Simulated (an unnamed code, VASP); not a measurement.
One calculation of B3C2, two programs

```xyz
5
Lattice="2.7887 0.0000 0.0000 0.0000 2.7887 0.0000 0.0000 0.0000 4.3774" Properties=species:S:1:pos:R:3 pbc="T T T"
B     1.3944    0.0000    4.2080
B     0.0000    1.3944    4.2080
B     0.0000    0.0000    1.7747
C     0.0000    0.0000    3.3032
C     1.3944    1.3944    0.8203
```

Change from the starting cell: species swapped into the Cu3Te2 type (P4mm, No. 99).

Alike in both runs: task relaxation of cell and atoms; functional PBE; k mesh 14 × 14 × 8; occupations gaussian, width 0.1 eV; no spin polarisation.

|  | VASP | unnamed code |
| --- | --- | --- |
| version | VASP 6.6.1 | unnamed code |
| potentials or method | VASP PAW PBE potentials, release 64 (B, C) | scalar-relativistic, plane waves, PAW |
| plane-wave cutoff (eV) | 600 | 420 |
| valence electrons in the cell | 17 | 17 |

|  | VASP | unnamed code | unnamed code less VASP |
| --- | --- | --- | --- |
| gap on the k mesh at the Fermi level, each at its own relaxed structure (eV) | none | none | - |
| relaxed volume (Å³/atom) | 6.77 | 6.78 | +0.009 |
| relaxed length of the cell vector where the two differ most in proportion (Å) | 4.374 | 4.377 | +0.0022 |

A gap of «none» marks a metal or a gap that the smearing closes.

Time and hardware:

|  | VASP | unnamed code |
| --- | --- | --- |
| wall time | not given | 115 s |
| run on | 1 core | 1 thread |
| processor | Intel Xeon 8259CL | Intel Xeon at 2.5 GHz (Skylake/Cascade Lake) |
| launch command | `mpirun -np 1 vasp_std > vasp.out` | `dft run input.yaml --threads 1 --pin off --max-ram 2560MiB --backend cpu --events-out ev --progress --plain --runs-dir out` |

Each run was timed once on a host shared with other jobs, which can slow it. The unnamed code's time covers its whole relaxation, of 6 steps. The unnamed code was a development build.
